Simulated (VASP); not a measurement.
# Zn14SnO16 (a cell with a defect) in VASP: a series of runs, part 2 of 2

VASP 6.6.1. The steps go on from the part before.

### Step 3. Single point, r2SCAN

POSCAR

```
Zn14SnO16
1.0
    6.5598299800      0.0000000000      0.0000000000
   -3.2799149900      5.6809794100      0.0000000000
    0.0000000000      0.0000000000     10.5880969600
Sn Zn O
1 14 16
Direct
    0.5531830200      0.2730873600      0.3583805500
    0.1922744600      0.3461875900      0.0005607900
    0.3360858300      0.1650844000      0.7373450500
    0.1064049800      0.3202111000      0.5008659700
    0.3650268500      0.6821879400      0.2427950100
    0.1953772600      0.8567596100      0.0026571400
    0.3264957700      0.6604844300      0.7475258000
    0.1035146700      0.7837902900      0.5023112200
    0.9096364300      0.1759785500      0.2332179100
    0.6765050100      0.3415658700     -0.0026980400
    0.8223868400      0.1647438500      0.7503762500
    0.9111115300      0.7287573900      0.2344511000
    0.6821973000      0.8439263000     -0.0063979800
    0.8232355000      0.6525359800      0.7520180900
    0.6225434000      0.8102457200      0.4995778200
    0.2444512600      0.1191430000      0.4425018200
    0.2309458800      0.3595549900      0.1888626600
    0.3512038900      0.1789566300      0.9334654100
    0.1544229300      0.3269582000      0.6850487500
    0.2928201000      0.6467187500      0.4355429300
    0.2375273600      0.8815402300      0.1925367000
    0.3497536800      0.6781240500      0.9363039700
    0.1541883900      0.8240558900      0.6865399100
    0.7709091300      0.1415903900      0.4204191200
    0.7351762500      0.3684925700      0.1947340500
    0.8533599200      0.1805135100      0.9430749400
    0.6649970600      0.3311172700      0.6931747300
    0.7706842100      0.6246886300      0.4208402800
    0.7023208500      0.8489988400      0.1848221700
    0.8557874200      0.6788446900      0.9445224200
    0.6626439500      0.8294568100      0.6849119000
```

INCAR.step1

```
ALGO     = Normal         # electronic algorithm
EDIFF    = 1E-5           # SCF threshold, eV
ENCUT    = 580            # plane-wave cutoff, eV
GGA      = PE             # functional
GGA_COMPAT= F            
ISMEAR   = -1             # smearing method
LASPH    = T              # aspherical terms in the spheres
LCHARG   = F              # write CHGCAR
LREAL    = Auto         
LWAVE    = T              # write WAVECAR
NBANDS   = 160            # bands
NELM     = 120            # most SCF steps
PREC     = Accurate       # precision mode
SIGMA    = 0.01           # smearing width, eV
```

INCAR.step2

```
ALGO     = Normal         # electronic algorithm
EDIFF    = 1E-6           # SCF threshold, eV
ENCUT    = 580            # plane-wave cutoff, eV
GGA_COMPAT= F            
ISIF     = 2              # what is computed and relaxed
ISMEAR   = -1             # smearing method
ISTART   = 1            
LASPH    = T              # aspherical terms in the spheres
LCHARG   = F              # write CHGCAR
LMIXTAU  = T            
LREAL    = Auto         
LWAVE    = F              # write WAVECAR
METAGGA  = R2SCAN         # meta-GGA
NBANDS   = 160            # bands
NELM     = 120            # most SCF steps
PREC     = Accurate       # precision mode
SIGMA    = 0.01           # smearing width, eV
```

KPOINTS

```
Automatic mesh
0
Gamma
  1 1 1
  0.25 0.25 0.25
```

Potentials or basis: VASP PAW PBE potentials, release 64 (Sn_d, Zn, O).

Launch:

```
> cat potpaw_PBE.64/Sn_d/POTCAR potpaw_PBE.64/Zn/POTCAR potpaw_PBE.64/O/POTCAR > POTCAR
> cp INCAR.step1 INCAR
> mpirun -np 1 vasp_std > vasp.out
> cp INCAR.step2 INCAR
> mpirun -np 1 vasp_std > vasp.out
```

OUTCAR:

```text
EDIFF = 1E-6
   ENCUT = 580
   ISIF = 2
   ISMEAR = -1
   ISTART = 1
   LASPH = T
   LREAL = Auto
   METAGGA = R2SCAN
   NELM = 120
   PREC = Accurate

 ion  position               nearest neighbor table
   1  0.553  0.273  0.358-  16 1.97  25 2.02  24 2.11  28 2.12   9 3.02  12 3.03
   2  0.192  0.346  0.001-  18 1.98  22 2.01  17 2.01  26 2.02   9 2.95
   3  0.336  0.165  0.737-  27 1.93  23 2.01  19 2.03  18 2.08
   4  0.106  0.320  0.501-  19 1.97  20 1.99  16 2.03  24 2.09
   5  0.365  0.682  0.243-  17 1.93  21 1.95  29 2.01  20 2.08
   6  0.195  0.857  0.003-  18 1.97  22 2.02  21 2.02  30 2.03  12 2.94
   7  0.326  0.660  0.748-  22 2.00  19 2.01  23 2.01  31 2.02
   8  0.104  0.784  0.502-  23 1.97  20 1.99  16 2.02  28 2.08
   9  0.910  0.176  0.233-  17 1.89  29 1.95  25 2.13  24 2.15  12 2.94   2 2.95   1 3.02
  10  0.677  0.342  0.997-  18 1.97  30 2.00  26 2.00  25 2.12
  11  0.822  0.165  0.750-  27 1.94  19 2.01  31 2.03  26 2.05
  12  0.911  0.729  0.234-  21 1.91  29 1.96  25 2.09  28 2.14   9 2.94   6 2.94   1 3.03
  13  0.682  0.844  0.994-  22 1.98  26 1.99  30 1.99  29 2.03
  14  0.823  0.653  0.752-  27 1.93  23 2.00  31 2.05  30 2.05
  15  0.623  0.810  0.500-  31 1.98  20 1.99  24 2.06  28 2.07
  16  0.244  0.119  0.443-   1 1.97   8 2.02   4 2.03
[... 250 lines left out ...]
      3     -21.1382      2.00000
      4     -21.0560      2.00000
      5     -21.0067      2.00000
      6     -18.3718      2.00000
[... 913 lines left out ...]
    150       7.5890      0.00000
    151       7.7616      0.00000
 [bands above 151 left out]

------------------------ aborting loop because EDIFF is reached ----------------------------------------

  FORCE on cell =-STRESS in cart. coord.  units (eV):
  Direction    XX          YY          ZZ          XY          YZ          ZX
  --------------------------------------------------------------------------------------
  -------------------------------------------------------------------------------------
  Total      -21.2106276    -16.9485780    -15.6068497     -3.3118007     -3.1733142     -5.1289458
  in kB      -86.1252297    -68.8192823    -63.3712279    -13.4474848    -12.8851638    -20.8259580
  external PRESSURE =     -72.7719133 kB  Pullay stress =       0.0000000 kB

 VOLUME and BASIS-vectors are now :
 -----------------------------------------------------------------------------
  energy-cutoff  :      580.00
  volume of cell :      394.58
      direct lattice vectors                 reciprocal lattice vectors
     6.559829980  0.000000000  0.000000000     0.152442975  0.088012993  0.000000000
    -3.279914990  5.680979410  0.000000000     0.000000000  0.176025986  0.000000000
     0.000000000  0.000000000 10.588096960     0.000000000  0.000000000  0.094445678

 POSITION                                       TOTAL-FORCE (eV/Angst)
 -----------------------------------------------------------------------------------
      2.73308      1.55140      3.79457         0.121339      0.103281      0.037889
      0.12582      1.96668      0.00594         0.081971     -0.030479     -0.013372
      1.66320      0.93784      7.80708        -0.086351      0.032959      0.034838
     -0.35227      1.81911      5.30322         0.106336     -0.033940      0.046125
      0.15700      3.87550      2.57074        -0.047288      0.068919      0.001915
     -1.52846      4.86723      0.02813         0.059804     -0.024005     -0.025145
[... 23 lines left out ...]
      3.38727      3.85650     10.00069        -0.042002     -0.008699     -0.008264
      1.62628      4.71213      7.25191         0.011295     -0.033411      0.030578
 -----------------------------------------------------------------------------------
    total drift:                               -0.042001     -0.055966      0.072002

  FREE ENERGIE OF THE ION-ELECTRON SYSTEM (eV)
  ---------------------------------------------------
  free  energy   TOTEN  =      -294.5492034678 eV

  energy  without entropy=     -294.5492034678  energy(sigma->0) =     -294.54920347
```

OUTCAR.step1:

```text
EDIFF = 1E-5
   ENCUT = 580
   GGA = PE
   ISMEAR = -1
   LASPH = T
[... 1217 lines left out ...]
      0.15700      3.87550      2.57074        -0.040224      0.071453      0.037714
     -1.52846      4.86723      0.02813         0.047242     -0.048330      0.025375
[... 23 lines left out ...]
      3.38727      3.85650     10.00069        -0.005964      0.004256     -0.007050
      1.62628      4.71213      7.25191         0.047727     -0.018963      0.054381
 -----------------------------------------------------------------------------------
    total drift:                               -0.020145     -0.009051     -0.002267

  FREE ENERGIE OF THE ION-ELECTRON SYSTEM (eV)
  ---------------------------------------------------
  free  energy   TOTEN  =      -142.5111979693 eV

  energy  without entropy=     -142.5111979693  energy(sigma->0) =     -142.51119797
```

OSZICAR.step1:

```text
N       E                     dE             d eps       ncg     rms          rms(c)
DAV:   1     0.427550009901E+04    0.42755E+04   -0.13042E+05  1920   0.270E+03
DAV:   2     0.910850897544E+03   -0.33646E+04   -0.32364E+04  1920   0.758E+02
DAV:   3    -0.389641460263E+02   -0.94982E+03   -0.91304E+03  2024   0.302E+02
DAV:   4    -0.163720436668E+03   -0.12476E+03   -0.12291E+03  2144   0.116E+02
DAV:   5    -0.168228601606E+03   -0.45082E+01   -0.44664E+01  2144   0.235E+01    0.380E+01
DAV:   6    -0.140456850845E+03    0.27772E+02   -0.96692E+01  3408   0.888E+01    0.215E+01
DAV:   7    -0.143057432321E+03   -0.26006E+01   -0.33142E+01  2088   0.217E+01    0.141E+01
DAV:   8    -0.143636682859E+03   -0.57925E+00   -0.14617E+01  3024   0.190E+01    0.740E+00
DAV:   9    -0.142447480591E+03    0.11892E+01   -0.41241E+00  3280   0.164E+01    0.191E+00
DAV:  10    -0.142507799776E+03   -0.60319E-01   -0.11552E+00  2016   0.327E+00    0.443E-01
DAV:  11    -0.142509502503E+03   -0.17027E-02   -0.27540E-02  3056   0.131E+00    0.220E-01
DAV:  12    -0.142510553734E+03   -0.10512E-02   -0.59338E-03  2880   0.560E-01    0.128E-01
DAV:  13    -0.142510996670E+03   -0.44294E-03   -0.26511E-03  2280   0.297E-01    0.748E-02
DAV:  14    -0.142511185835E+03   -0.18916E-03   -0.12701E-03  2128   0.259E-01    0.680E-02
DAV:  15    -0.142511184106E+03    0.17288E-05   -0.14957E-04  2320   0.156E-01    0.334E-02
DAV:  16    -0.142511190140E+03   -0.60337E-05   -0.12088E-04  2472   0.739E-02    0.176E-02
DAV:  17    -0.142511197969E+03   -0.78296E-05   -0.72759E-05  2016   0.435E-02
   1 F= -.14251120E+03 E0= -.14251120E+03  d E =-.229463E-13
```

It took 60 min on 1 thread of Intel Xeon 8259CL, shared host; peak memory 0.76 GiB.

What came out:

* Free energy: -294.5492 eV
* Pressure: -7.3 GPa
* Largest force: 0.252 eV/Å
* Band gap on the k mesh: 2.49 eV

Forces in eV/Å, atoms in the order of the input:
```
Sn   0.121  0.103  0.038
Zn   0.082 -0.030 -0.013
Zn  -0.086  0.033  0.035
Zn   0.106 -0.034  0.046
Zn  -0.047  0.069  0.002
Zn   0.060 -0.024 -0.025
Zn  -0.051  0.039 -0.024
Zn   0.059  0.000  0.020
Zn  -0.125 -0.017 -0.009
Zn   0.069 -0.011 -0.012
Zn  -0.016  0.052  0.013
Zn  -0.072  0.023 -0.026
Zn   0.057 -0.025  0.028
Zn  -0.044  0.048 -0.025
Zn   0.061 -0.040  0.013
O    0.092  0.233 -0.030
O   -0.093 -0.003 -0.016
O   -0.013  0.020 -0.014
O   -0.002  0.003  0.026
O   -0.005 -0.052  0.051
O   -0.057 -0.212 -0.099
O   -0.013  0.028 -0.011
O    0.021 -0.042 -0.055
O   -0.087  0.056 -0.116
O   -0.002 -0.080  0.118
O   -0.034 -0.015  0.024
O    0.025 -0.025  0.154
O   -0.059 -0.123 -0.107
O    0.083  0.066 -0.008
O   -0.042 -0.009 -0.008
O    0.011 -0.033  0.031
```

Levels at points of the mesh, in eV from the valence-band top:
| k point | band 135 | band 136 | band 137 | band 138 | band 139 | band 140 | band 141 | band 142 | band 143 | band 144 |
| --- | --- | --- | --- | --- | --- | --- | --- | --- | --- | --- |
| (0.25, 0.25, 0.25) | -0.53 | -0.38 | -0.27 | -0.17 | -0.01 | 2.66 | 3.84 | 4.39 | 4.69 | 5.26 |

Caveat: the k points lie up to 0.55 Å⁻¹ apart; the PAW data sets were made with another functional, which shifts forces and pressure a little; spin-orbit coupling is left out, which moves the levels of the heavy elements.

### Step 4. Single point, r2SCAN

POSCAR

```
Zn14SnO16
1.0
    6.5598299800      0.0000000000      0.0000000000
   -3.2799149900      5.6809794100      0.0000000000
    0.0000000000      0.0000000000     10.5880969600
Sn Zn O
1 14 16
Direct
    0.6377224000      0.3194739600      0.4224090800
    0.1751889700      0.3394565900     -0.0054430500
    0.3403986300      0.1667676200      0.7385349000
    0.1574071200      0.3400610600      0.4997744100
    0.3447736500      0.6705422400      0.2353057000
    0.1761339100      0.8434677600     -0.0034879200
    0.3316741400      0.6628297700      0.7465666600
    0.1572230700      0.8189084800      0.4995926100
    0.8812324500      0.1698506000      0.2260370600
    0.6574652600      0.3308775600      0.0113569600
    0.8256753900      0.1710164600      0.7452487100
    0.8811837700      0.7091625900      0.2269111500
    0.6698065400      0.8372431000     -0.0110360200
    0.8258342000      0.6485820400      0.7456667500
    0.6510022600      0.8271096800      0.5029950400
    0.2966044900      0.1475982100      0.4462114500
    0.1964750900      0.3507147700      0.1774054100
    0.3433018200      0.1733727000      0.9289440500
    0.1606430400      0.3297877400      0.6865298000
    0.3290156100      0.6643886900      0.4340277600
    0.1976158500      0.8455364300      0.1794828700
    0.3390849700      0.6721322300      0.9315538300
    0.1606540500      0.8263546600      0.6860111000
    0.8272617600      0.1545715400      0.4322281700
    0.7025034900      0.3503973800      0.2242236000
    0.8319467000      0.1759562700      0.9364553400
    0.6639122700      0.3303390300      0.6600239700
    0.8283492500      0.6739024100      0.4328690100
    0.6822581500      0.8402247300      0.1805874400
    0.8322085700      0.6589169500      0.9370997600
    0.6682342000      0.8324295100      0.6881816800
```

INCAR.step1

```
  ALGO = Normal
  EDIFF = 1E-5
  ENCUT = 580
  GGA = PE
  GGA_COMPAT = F
  ISMEAR = -1
  LASPH = T
  LCHARG = F
  LREAL = Auto
  LWAVE = T
  NBANDS = 160
  NELM = 120
  PREC = Accurate
  SIGMA = 0.01
```

INCAR.step2

```
  ALGO = Normal
  EDIFF = 1E-6
  ENCUT = 580
  GGA_COMPAT = F
  ISIF = 2
  ISMEAR = -1
  ISTART = 1
  LASPH = T
  LCHARG = T
  LELF = T
  LMIXTAU = T
  LREAL = Auto
  LVHAR = T
  LWAVE = F
  METAGGA = R2SCAN
  NBANDS = 160
  NELM = 120
  PREC = Accurate
  SIGMA = 0.01
```

KPOINTS is that of step 3.

Launch:

```
> cat potpaw_PBE.64/Sn_d/POTCAR potpaw_PBE.64/Zn/POTCAR potpaw_PBE.64/O/POTCAR > POTCAR
> cp INCAR.step1 INCAR
> mpirun -np 1 vasp_std > vasp.out
> cp INCAR.step2 INCAR
> mpirun -np 1 vasp_std > vasp.out
```

Run time: 65 min. Hardware: 1 thread of Intel Xeon 8259CL, shared host; peak memory 0.76 GiB.

It converged, with:

```yaml
Free_energy: -294.7274 eV
Pressure: -5.7 GPa
Largest_force: 0.284 eV/Å
Band_gap_on_the_k_mesh: 2.36 eV
```

Forces in eV/Å, atoms in the order of the input:
```
Sn   0.085  0.009 -0.075
Zn   0.096 -0.022  0.023
Zn  -0.086  0.014  0.051
Zn   0.059 -0.086  0.010
Zn  -0.012  0.072 -0.018
Zn   0.076 -0.014  0.013
Zn  -0.057  0.025  0.025
Zn   0.043 -0.020 -0.013
Zn  -0.088 -0.044  0.047
Zn   0.016 -0.008 -0.053
Zn  -0.007  0.018  0.021
Zn  -0.062  0.010 -0.027
Zn   0.043 -0.045  0.036
Zn  -0.043  0.075  0.005
Zn   0.130 -0.010 -0.029
O    0.139  0.225  0.102
O   -0.176  0.040 -0.083
O   -0.011  0.019 -0.026
O    0.014  0.024 -0.049
O   -0.022 -0.007  0.082
O   -0.060 -0.207 -0.137
O   -0.011  0.013 -0.023
O    0.033 -0.019  0.016
O   -0.124  0.081  0.023
O    0.101  0.096  0.086
O   -0.045 -0.005  0.029
O    0.018 -0.017  0.026
O   -0.101 -0.214 -0.019
O    0.079  0.035  0.014
O   -0.027  0.008  0.001
O    0.000 -0.046 -0.055
```

Stress tensor (GPa, compression positive):
```
-5.14 -0.14 -0.43
-0.14 -4.57 -0.35
-0.43 -0.35 -7.45
```

Levels at points of the mesh, in eV from the valence-band top:
| k point | band 137 | band 138 | band 139 | band 140 | band 141 | band 142 |
| --- | --- | --- | --- | --- | --- | --- |
| (0.25, 0.25, 0.25) | -0.73 | -0.53 | 0.00 | 2.38 | 3.48 | 3.91 |

Caveat: the k points lie up to 0.55 Å⁻¹ apart; the PAW data sets were made with another functional, which shifts forces and pressure a little; spin-orbit coupling is left out, which moves the levels of the heavy elements.

### Step 5. Overview

```csv
cell,gap on the mesh (eV),pressure (GPa),largest force (eV/Å)
"as given, atomic positions A",2.32,-3.2,0.24
"as given, atomic positions B",2.49,-7.3,0.25
"as given, atomic positions C",2.36,-5.7,0.28
```

Alike in all rows: task single point; level r2SCAN; potentials or basis VASP PAW PBE potentials, release 64 (Sn_d, Zn, O); no spin polarisation; k mesh 1 × 1 × 1, shifted; cutoff (eV) 580; smearing fermi-dirac 0.01 eV.

Caveats: all runs use coarse meshes; the PAW data sets were made with another functional, which shifts forces and pressure a little; spin-orbit coupling is left out, which moves the levels of the heavy elements.

Absolute energies hang on the potentials; compare differences alone.
